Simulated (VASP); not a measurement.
# ZnCd3Se3S (P6/mmm) in VASP: further runs

ZnCd3Se3S is run at these levels: PBE; tasks: single point.

Everything below comes from runs of VASP 6.6.1. Logs are shortened: lines on timing, memory, paths and dates and some standing lists are left out, and cuts for length are marked.

**1. The cell of the first run**

The structure is hexagonal, space group P6/mmm (No. 191). Conventional cell: a = 5.695 Å, b = 5.695 Å, c = 6.255 Å, α = 90.00°, β = 90.00°, γ = 120.00°. Within 3.8 Å of Zn (site symmetry 6/mmm) lie 6 Cd at 2.85 Å and 2 S at 3.13 Å. Within 3.8 Å of Cd (site symmetry mmm) lie 4 Cd at 2.85 Å and 2 Zn at 2.85 Å and 2 Se at 3.13 Å. Within 3.8 Å of Se (site symmetry mmm) lie 4 Se at 2.85 Å and 2 S at 2.85 Å and 2 Cd at 3.13 Å. S (site symmetry 6/mmm) has 6 Se at 2.85 Å and 2 Zn at 3.13 Å within 3.8 Å.

The cell was generated, and may not be a known phase.

**2. Single point, PBE**

The input, INCAR:

```
SYSTEM = ZnCd3Se3S
ALGO = Normal
EDIFF = 1E-6
ENCUT = 500
GGA = PE
GGA_COMPAT = .False.
ISIF = 2
ISMEAR = 0
LASPH = .True.
LCHARG = .True.
LELF = .True.
LREAL = .False.
LVHAR = .True.
LWAVE = .False.
NBANDS = 46
NELM = 120
PREC = Accurate
SIGMA = 0.15
```

The input, KPOINTS:

```
k-points
0
Gamma
  3 3 2
  0 0 0
```

The input, POSCAR:

```
ZnCd3Se3S
1.0
    5.6952809205      0.0000000030      0.0000000000
   -2.8476404628      4.9322579573      0.0000000000
    0.0000000000      0.0000000000      6.2554029150
Zn Cd Se S
1 3 3 1
Direct
    0.0000000000      0.0000000000      0.0000000000
    0.5000000000      0.0000000000      0.0000000000
    0.0000000000      0.5000000000      0.0000000000
    0.5000000000      0.5000000000      0.0000000000
    0.5000000000      0.0000000000      0.5000000000
    0.0000000000      0.5000000000      0.5000000000
    0.5000000000      0.5000000000      0.5000000000
    0.0000000000      0.0000000000      0.5000000000
```

Potentials or basis: VASP PAW PBE potentials, release 64 (Zn, Cd, Se, S).

Command:

```sh
> cat potpaw_PBE.64/Zn/POTCAR potpaw_PBE.64/Cd/POTCAR potpaw_PBE.64/Se/POTCAR potpaw_PBE.64/S/POTCAR > POTCAR
> mpirun -np 1 vasp_std > vasp.out
```

OUTCAR:

```text
SYSTEM = ZnCd3Se3S
   EDIFF = 1E-6
   ENCUT = 500
   GGA = PE
   ISIF = 2
   ISMEAR = 0
   LASPH = .True.
   LREAL = .False.
   NELM = 120
   PREC = Accurate

 ion  position               nearest neighbor table
   1  0.000  0.000  0.000-   3 2.85   3 2.85   4 2.85   4 2.85   2 2.85   2 2.85
   2  0.500  0.000  0.000-   4 2.85   4 2.85   3 2.85   3 2.85   1 2.85   1 2.85   5 3.13   5 3.13

   3  0.000  0.500  0.000-   1 2.85   1 2.85   2 2.85   2 2.85   4 2.85   4 2.85   6 3.13   6 3.13

   4  0.500  0.500  0.000-   2 2.85   2 2.85   1 2.85   1 2.85   3 2.85   3 2.85   7 3.13   7 3.13

   5  0.500  0.000  0.500-   2 3.13   2 3.13
   6  0.000  0.500  0.500-   3 3.13   3 3.13
   7  0.500  0.500  0.500-   4 3.13   4 3.13
   8  0.000  0.000  0.500-

  LATTYP: Found a hexagonal cell.
 ALAT       =     5.6952809205
 C/A-ratio  =     1.0983484401

  Lattice vectors:

 A1 = (   5.6952809205,   0.0000000030,   0.0000000000)
 A2 = (  -2.8476404628,   4.9322579573,   0.0000000000)
 A3 = (   0.0000000000,   0.0000000000,   6.2554029150)

Analysis of symmetry for initial positions (statically):
=====================================================================
 Subroutine PRICEL returns:
 Original cell was already a primitive cell.

 Routine SETGRP: Setting up the symmetry group for a
 hexagonal supercell.

 Subroutine GETGRP returns: Found 24 space group operations
 (whereof 24 operations were pure point group operations)
 out of a pool of 24 trial point group operations.

The static configuration has the point symmetry D_6h.

Analysis of symmetry for dynamics (positions and initial velocities):
=====================================================================
 Subroutine PRICEL returns:
 Original cell was already a primitive cell.

 Routine SETGRP: Setting up the symmetry group for a
 hexagonal supercell.

 Subroutine GETGRP returns: Found 24 space group operations
 (whereof 24 operations were pure point group operations)
 out of a pool of 24 trial point group operations.

The dynamic configuration has the point symmetry D_6h.

 Subroutine INISYM returns: Found 24 space group operations
 (whereof 24 operations are pure point group operations),
 and found     1 'primitive' translations

----------------------------------------------------------------------------------------

                                     Primitive cell

  volume of cell :     175.7180

  direct lattice vectors                    reciprocal lattice vectors
     5.695280921  0.000000003  0.000000000     0.175583964  0.101373449  0.000000000
    -2.847640463  4.932257957  0.000000000    -0.000000000  0.202746898  0.000000000
     0.000000000  0.000000000  6.255402915     0.000000000  0.000000000  0.159861805

  length of vectors
     5.695280921  5.695280920  6.255402915     0.202746898  0.202746898  0.159861805

  position of ions in fractional coordinates (direct lattice)
     0.000000000  0.000000000  0.000000000
     0.500000000  0.000000000  0.000000000
     0.000000000  0.500000000  0.000000000
     0.500000000  0.500000000  0.000000000
     0.500000000  0.000000000  0.500000000
     0.000000000  0.500000000  0.500000000
     0.500000000  0.500000000  0.500000000
     0.000000000  0.000000000  0.500000000

  ion indices of the primitive-cell ions
   primitive index   ion index
                 1           1
                 2           2
                 3           3
                 4           4
                 5           5
                 6           6
                 7           7
                 8           8

----------------------------------------------------------------------------------------

 KPOINTS: k-points

Automatic generation of k-mesh.
 Grid dimensions read from file:
 generate k-points for:    3    3    2

 Generating k-lattice:

  Cartesian coordinates                     Fractional coordinates (reciprocal lattice)
     0.058527988  0.033791150  0.000000000     0.333333333  0.000000000  0.000000000
    -0.000000000  0.067582299  0.000000000    -0.000000000  0.333333333  0.000000000
     0.000000000  0.000000000  0.079930902     0.000000000  0.000000000  0.500000000

  Length of vectors
     0.067582299  0.067582299  0.079930902

  Shift w.r.t. Gamma in fractional coordinates (k-lattice)
     0.000000000  0.000000000  0.000000000

 Subroutine IBZKPT returns following result:
 ===========================================

 Found      6 irreducible k-points:

 Following reciprocal coordinates:
            Coordinates               Weight
  0.000000  0.000000  0.000000      1.000000
  0.333333  0.000000  0.000000      6.000000
  0.333333  0.333333  0.000000      2.000000
  0.000000  0.000000  0.500000      1.000000
  0.333333  0.000000  0.500000      6.000000
  0.333333  0.333333  0.500000      2.000000
   k-points           NKPTS =      6   k-points in BZ     NKDIM =      6   number of bands    NBANDS=     46
   number of dos      NEDOS =    301   number of ions     NIONS =      8
   total plane-waves  NPLWV =  84672
   dimension x,y,z NGX =    42 NGY =   42 NGZ =   48
   dimension x,y,z NGXF=    84 NGYF=   84 NGZF=   96
   ions per type =               1   3   3   1
   NGX,Y,Z   is equivalent  to a cutoff of  12.26, 12.26, 12.76 a.u.
   NGXF,Y,Z  is equivalent  to a cutoff of  24.52, 24.52, 25.51 a.u.
 SYSTEM =  ZnCd3Se3S
   PREC   = accura    normal or accurate (medium, high low for compatibility)
   ISTART =      0    job   : 0-new  1-cont  2-samecut
   ICHARG =      2    charge: 1-file 2-atom 10-const
   ISPIN  =      1    spin polarized calculation?
   LNONCOLLINEAR =      F non collinear calculations
   LSORBIT =      F    spin-orbit coupling
   LASPH  =      T    aspherical Exc in radial PAW
   ENCUT  =  500.0 eV  36.75 Ry    6.06 a.u.  10.38 10.38 11.41*2*pi/ulx,y,z
   NELM   =    120;   NELMIN=  2; NELMDL= -5     # of ELM steps
   EDIFF  = 0.1E-05   stopping-criterion for ELM
   LREAL  =      F    real-space projection
   EDIFFG = 0.1E-04   stopping-criterion for IOM
   NSW    =      0    number of steps for IOM
   IBRION =     -1    ionic relax: 0-MD 1-quasi-New 2-CG
   NFREE  =      0    steps in history (QN), initial steepest desc. (CG)
   ISIF   =      2    stress and relaxation
   ISYM   =      2    0-nonsym 1-usesym 2-fastsym
   POTIM  = 0.5000    time-step for ionic-motion
   TEBEG  =    0.0;   TEEND  =   0.0 temperature during run
   PSTRESS=    0.0 pullay stress
   NELECT =      72.0000    total number of electrons
   NUPDOWN=      -1.0000    fix difference up-down
   EMIN   =  10.00;   EMAX   =-10.00  energy-range for DOS
   EFERMI =   0.00;   METHOD = LEGACY
   ISMEAR =     0;   SIGMA  =   0.15  broadening in eV -4-tet -1-fermi 0-gaus
   EFERMI_NEDOS =   21; number of points for ismear=-14 and -15
   IALGO  =     38    algorithm
   IMIX   =      4    mixing-type and parameters
     AMIX     =   0.40;   BMIX     =  1.00
     AMIX_MAG =   1.60;   BMIX_MAG =  1.00
  volume/ion in A,a.u.               =      21.96       148.23
  Fermi-wavevector in a.u.,A,eV,Ry     =   1.215944  2.297801 20.116485  1.478520
  Thomas-Fermi vector in A             =   2.351314
   LORBIT       =      0    0 simple, 1 ext, 2 COOP (PROOUT), +10 PAW based schemes
   GGA     = PE    functional components
   LHFCALC =     F    Hartree Fock is set to
   AEXX    =    0.0000 exact exchange contribution
   IVDW    =     0    specifies the selected vdW correction
   LEPSILON=     F    determine dielectric tensor
   LRPA    =     F    only Hartree local field effects (RPA)
 non-spin polarized calculation
 Gauss-broadening in eV      SIGMA  =   0.15
  energy-cutoff  :      500.00
  volume of cell :      175.72
 maximum number of plane-waves:      4470
 NGX is ok and might be reduce to    42

 number of electron      72.0000029 magnetization

 Free energy of the ion-electron system (eV)
  ---------------------------------------------------
  ext. energy  EPLUGINS =         0.00000000
  ---------------------------------------------------
  free energy    TOTEN  =       -16.46246463 eV

  energy without entropy =      -16.42052312  energy(sigma->0) =      -16.44149388

 E-fermi :   3.4068     XC(G=0): -10.2262

 val. band max:        3.2052771119   @ k =   0.0000   0.0000   0.0000
 cond. band min:       3.5069282914   @ k =   0.3333   0.0000   0.5000
 fundamental gap:      0.3016511795
 Fermi energy:         3.4067769601

 k-point     1 :       0.0000    0.0000    0.0000
  band No.  band energies     occupation
      1     -12.2676      2.00000
      2      -8.9105      2.00000
      3      -8.9105      2.00000
      4      -8.5003      2.00000
      5      -6.3426      2.00000
      6      -5.9912      2.00000
[... 38 lines left out ...]
     45       8.0058      0.00000
     46       8.1635      0.00000

 k-point     2 :       0.3333    0.0000    0.0000
  band No.  band energies     occupation
      1     -11.7083      2.00000
      2     -10.1267      2.00000
      3      -9.0348      2.00000
      4      -8.7386      2.00000
      5      -6.0702      2.00000
      6      -5.8395      2.00000
[... 38 lines left out ...]
     45       9.0108      0.00000
     46       9.1123      0.00000

 k-point     3 :       0.3333    0.3333    0.0000
  band No.  band energies     occupation
      1     -10.7722      2.00000
      2     -10.7722      2.00000
      3     -10.2504      2.00000
      4      -8.1249      2.00000
      5      -5.7135      2.00000
      6      -5.5959      2.00000
[... 38 lines left out ...]
     45       9.0021      0.00000
     46       9.9260      0.00000

 k-point     4 :       0.0000    0.0000    0.5000
  band No.  band energies     occupation
      1     -12.2439      2.00000
      2      -8.8666      2.00000
      3      -8.8666      2.00000
      4      -8.4774      2.00000
      5      -6.3434      2.00000
      6      -5.9917      2.00000
[... 38 lines left out ...]
     45       8.7389      0.00000
     46       9.0969      0.00000

 k-point     5 :       0.3333    0.0000    0.5000
  band No.  band energies     occupation
      1     -11.6844      2.00000
      2     -10.1002      2.00000
      3      -8.9948      2.00000
      4      -8.7168      2.00000
      5      -6.0716      2.00000
      6      -5.8407      2.00000
[... 38 lines left out ...]
     45       8.6227      0.00000
     46       8.7292      0.00000

 k-point     6 :       0.3333    0.3333    0.5000
  band No.  band energies     occupation
      1     -10.7452      2.00000
      2     -10.7452      2.00000
      3     -10.2326      2.00000
      4      -8.0838      2.00000
      5      -5.7133      2.00000
      6      -5.6058      2.00000
[... 38 lines left out ...]
     45       7.6045      0.00000
     46      10.5323      0.00000

------------------------ aborting loop because EDIFF is reached ----------------------------------------

  FORCE on cell =-STRESS in cart. coord.  units (eV):
  Direction    XX          YY          ZZ          XY          YZ          ZX
  --------------------------------------------------------------------------------------
  -------------------------------------------------------------------------------------
  Total        0.4792138      0.4792138     -0.0988727      0.0000000      0.0000000     -0.0000000
  in kB        4.3694191      4.3694191     -0.9015104      0.0000000      0.0000000     -0.0000000
  external PRESSURE =       2.6124426 kB  Pullay stress =       0.0000000 kB

 VOLUME and BASIS-vectors are now :
 -----------------------------------------------------------------------------
  energy-cutoff  :      500.00
  volume of cell :      175.72
      direct lattice vectors                 reciprocal lattice vectors
     5.695280921  0.000000003  0.000000000     0.175583964  0.101373449  0.000000000
    -2.847640463  4.932257957  0.000000000    -0.000000000  0.202746898  0.000000000
     0.000000000  0.000000000  6.255402915     0.000000000  0.000000000  0.159861805

 POSITION                                       TOTAL-FORCE (eV/Angst)
 -----------------------------------------------------------------------------------
      0.00000      0.00000      0.00000        -0.000000      0.000000      0.000000
      2.84764      0.00000      0.00000         0.000000      0.000000      0.000000
     -1.42382      2.46613      0.00000        -0.000000      0.000000      0.000000
      1.42382      2.46613      0.00000         0.000000      0.000000      0.000000
      2.84764      0.00000      3.12770         0.000000      0.000000      0.000000
     -1.42382      2.46613      3.12770         0.000000      0.000000      0.000000
      1.42382      2.46613      3.12770         0.000000      0.000000      0.000000
      0.00000      0.00000      3.12770         0.000000      0.000000      0.000000
 -----------------------------------------------------------------------------------
    total drift:                               -0.000000      0.000000     -0.000000

  FREE ENERGIE OF THE ION-ELECTRON SYSTEM (eV)
  ---------------------------------------------------
  free  energy   TOTEN  =       -16.4624646348 eV

  energy  without entropy=      -16.4205231231  energy(sigma->0) =      -16.44149388
```

Run time: 55 s. Hardware: 1 thread of Intel Xeon 8481C, shared host; peak memory 0.3 GiB.

Results:

```yaml
Free_energy: -16.4625 eV
Pressure: 0.3 GPa
Band_gap_on_the_k_mesh: zero (bands 36 and 37 overlap by 1.46 eV)
```

Caveat: the k points lie up to 0.50 Å⁻¹ apart, too coarse for converged energies and pressures of a metal.

**3. Single point, PBE**

The input, INCAR:

```
SYSTEM = ZnCd3Se3S
  PREC = Accurate
  ENCUT = 500
  EDIFF = 1E-6
  ISMEAR = 0
  SIGMA = 0.15
  LREAL = .False.
  LASPH = .True.
  NELM = 120
  ALGO = Normal
  ISIF = 2
  LWAVE = .False.
  LCHARG = .False.
  GGA = PE
  NBANDS = 46
  GGA_COMPAT = .False.
```

The input, KPOINTS:

```
Automatic mesh
0
Gamma
  3 3 2
  0 0 0
```

The input, POSCAR:

```
ZnCd3Se3S
1.0
    5.6932564235      0.0000000000      0.0000000000
   -2.8466282118      4.9305046930      0.0000000000
    0.0000000000      0.0000000000      6.2607860558
Zn Cd Se S
1 3 3 1
Direct
    0.0000000000      0.0000000000      0.5000000000
    0.5000000000      0.0000000000      0.5000000000
    0.0000000000      0.5000000000      0.5000000000
    0.5000000000      0.5000000000      0.5000000000
    0.5000000000      0.0000000000      0.0000000000
    0.0000000000      0.5000000000      0.0000000000
    0.5000000000      0.5000000000      0.0000000000
    0.0000000000      0.0000000000      0.0000000000
```

Potentials or basis: VASP PAW PBE potentials, release 64 (Zn, Cd, Se, S).

Command:

```sh
> cat potpaw_PBE.64/Zn/POTCAR potpaw_PBE.64/Cd/POTCAR potpaw_PBE.64/Se/POTCAR potpaw_PBE.64/S/POTCAR > POTCAR
> mpirun -np 1 vasp_std > vasp.out
```

It used 61 s of CPU time on 1 thread of Intel(R) Xeon(R) Processor (Emerald Rapids), with other jobs on the host.

Results (log left out):

* Free energy: -16.4620 eV
* Pressure: 0.3 GPa
* Band gap on the k mesh: zero (bands 36 and 37 overlap by 1.47 eV)

Stress tensor (GPa, compression positive):
```
 0.49  0.00  0.00
 0.00  0.49  0.00
 0.00  0.00 -0.15
```

Levels at points of the mesh, in eV from the Fermi level:
```
           k point  band 31  band 32  band 33  band 34  band 35  band 36  band 37  band 38  band 39  band 40
(0.00, 0.00, 0.00)    -1.94    -1.91    -0.21    -0.21    -0.20     0.56     0.56     0.89     1.11     1.50
(0.00, 0.00, 0.50)    -2.00    -2.00    -0.65    -0.59    -0.59     0.12     0.57     0.57     1.13     2.19
```

Caveat: the k points lie up to 0.50 Å⁻¹ apart, too coarse for converged energies and pressures of a metal.

The gap in the log of VASP goes by the Fermi energy; the results here count the filled bands.